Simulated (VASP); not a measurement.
Input of a VASP 6.6.1 run:

Contents of INCAR:

```
SYSTEM = HgSe
PREC = Accurate ; ENCUT = 400
EDIFF = 1E-6 ; ISMEAR = 0
SIGMA = 0.1 ; LREAL = .False.
LASPH = .True. ; NELM = 120
ALGO = Normal ; ISIF = 2
LWAVE = .False. ; LCHARG = .False.
LDIPOL = .True. ; IDIPOL = 3
DIPOL = 0.5 0.5 0.500 ; GGA = PE
IVDW = 12 ; NBANDS = 16
GGA_COMPAT = .False. ; NELMDL = -8
```

KPOINTS

```
regular mesh
0
Gamma
  12 12 1
  0 0 0
```

The input POSCAR:

```
HgSe
1.0
    4.2525864382      0.0000000000      0.0000000000
   -2.1262932191      3.6828478873      0.0000000000
    0.0000000000      0.0000000000     28.0000000000
Hg Se
1 1
Direct
    0.3333333333      0.6666666667      0.5113907546
    0.6666666667      0.3333333333      0.4886092454
```

Potentials or basis: VASP PAW PBE potentials, release 64 (Hg, Se).

Launch:

```console
$ cat potpaw_PBE.64/Hg/POTCAR potpaw_PBE.64/Se/POTCAR > POTCAR
$ mpirun -np 1 vasp_std > vasp.out
```

Problem. Estimate the largest force.

Solution. 0.030 eV/Å.

Problem. What does it give for the band gap on the k mesh?

Solution. 0.43 eV.

Problem. Estimate the dispersion energy per atom.

Solution. -0.155 eV.

Forces on the atoms (eV/Å):
```
Hg   0.000  0.000  0.030
Se   0.000  0.000 -0.030
```

Caveat: the cell differs from its parent crystal (biaxial strain -0.040, then relaxed in part); spin-orbit coupling is left out, which moves the levels of the heavy elements.

Time and hardware: the PBE+D3(BJ) single point behind this (2 atoms in its input) took 2.8 min (wall time) on one MPI rank of Intel Xeon 8481C. The host was shared with other jobs.
